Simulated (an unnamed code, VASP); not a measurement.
## Two plane-wave programs on TlI2

```
Tl I
1.0
     0.00000    3.82230    3.82230
     3.82230    0.00000    3.82230
     3.82230    3.82230    0.00000
Tl I
1 2
Direct
  0.00000 0.00000 0.00000
  0.25000 0.25000 0.25000
  0.75000 0.75000 0.75000
```

Alike in both runs: task relaxation of cell and atoms; functional PBE; k mesh 4 × 4 × 4; occupations gaussian, width 0.1 eV; no spin polarisation.

|  | VASP | unnamed code |
| --- | --- | --- |
| version | VASP 6.6.1 | unnamed code |
| potentials or method | VASP PAW PBE potentials, release 64 (Tl_d, I) | scalar-relativistic, plane waves, PAW |
| plane-wave cutoff (eV) | 600 | 420 |
| valence electrons in the cell | 27 | 47 |

VASP gave:

```
gap on the k mesh at the Fermi level, each at its own relaxed structure (eV)  : none
relaxed volume (Å³/atom)                                                      : 45.36
relaxed length of the cell vector where the two differ most in proportion (Å) : 5.773
```

Which values does the unnamed code return?

gap on the k mesh at the Fermi level, each at its own relaxed structure (eV): none; relaxed volume (Å³/atom): 44.11; relaxed length of the cell vector where the two differ most in proportion (Å): 5.720.

A gap of «none» marks a metal or a gap that the smearing closes. VASP's potentials hold 27 valence electrons a cell and the unnamed code's 47, so a difference there can come from the potentials and not from the codes.

Neither program's run includes spin-orbit coupling. Noted on VASP's run: the volume moved by over 15 %.

Time and hardware:

- unnamed code: 8.7 s of wall time on 1 thread of an Arm Neoverse V1, started by `dft run input.yaml --threads 1 --pin off --max-ram 2560MiB --backend cpu --events-out ev --progress --plain --runs-dir out`.

Each time is that of a single run on a shared host, so it is rough. The unnamed code's time covers its whole relaxation, of 4 steps. The unnamed code was a development build. These times show the scale of the cost.
